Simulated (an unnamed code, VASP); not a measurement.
# Be2C in VASP and in the unnamed code

File INCAR:

```
ALGO = Normal
EDIFF = 1E-6
ENCUT = 600
GGA = PE
GGA_COMPAT = F
ISIF = 2
ISMEAR = 0
IVDW = 12
LASPH = T
LCHARG = F
LREAL = F
LWAVE = F
NBANDS = 11
NELM = 120
PREC = Accurate
SIGMA = 0.05
```

Contents of KPOINTS:

```
k-points
0
Gamma
  10 10 10
```

POSCAR

```
Be2C
1.0
    0.0000000000      2.1081339183      2.1081339183
    2.1081339183      0.0000000000      2.1081339183
    2.1081339183      2.1081339183      0.0000000000
Be C
2 1
Direct
    0.2500000000      0.2500000000      0.2500000000
    0.7500000000      0.7500000000      0.7500000000
    0.0000000000      0.0000000000      0.0000000000
```

Input for the unnamed code:

```yaml
crystal:
  lattice:
    - [0.0, 2.1081339183, 2.1081339183]
    - [2.1081339183, 0.0, 2.1081339183]
    - [2.1081339183, 2.1081339183, 0.0]
  atoms:
    - { symbol: Be, position: [0.25, 0.25, 0.25] }
    - { symbol: Be, position: [0.75, 0.75, 0.75] }
    - { symbol: C, position: [0.0, 0.0, 0.0] }
basis:
  ecutwfc: 420
  ecutrho_ratio: 4
kpoints:
  mp_grid: { grid: [10, 10, 10] }
hamiltonian:
  xc: pbe
  dispersion: d3bj
scf:
  occupations: { method: gaussian, width: 0.05 }
output:
  forces: true
  stress: true
  eigenvalues: true
```

Alike in both runs: task single point; functional PBE; dispersion D3(BJ); k mesh 10 × 10 × 10; occupations gaussian, width 0.05 eV; no spin polarisation.

|  | VASP | unnamed code |
| --- | --- | --- |
| version | VASP 6.6.1 | unnamed code |
| potentials or method | VASP PAW PBE potentials, release 64 (Be, C) | scalar-relativistic, plane waves, PAW |
| plane-wave cutoff (eV) | 600 | 420 |
| valence electrons in the cell | 8 | 8 |

VASP gave:

| Quantity | Value |
| --- | --- |
| gap on the k mesh at the Fermi level (eV) | 1.19 |
| least direct gap on the mesh (eV) | 4.28 |
| pressure (GPa) | 9.7 |

Question: Estimate the unnamed code's values.

Answer: gap on the k mesh at the Fermi level (eV): 1.20; least direct gap on the mesh (eV): 4.29; pressure (GPa): 9.4.

How long it took:

|  | VASP | unnamed code |
| --- | --- | --- |
| wall time | not given | 0.34 s |
| run on | 1 core | 4 threads |
| processor | Intel Xeon 8259CL | Arm Neoverse V1 |
| launch command | `mpirun -np 1 vasp_std > vasp.out` | `dft run input.yaml --threads 4 --pin off --max-ram 8192MiB --backend cpu --events-out ev --progress --plain --runs-dir out` |

Each time is that of a single run on a shared host, so it is rough. A time includes anything else that the run computed. The unnamed code was a development build.
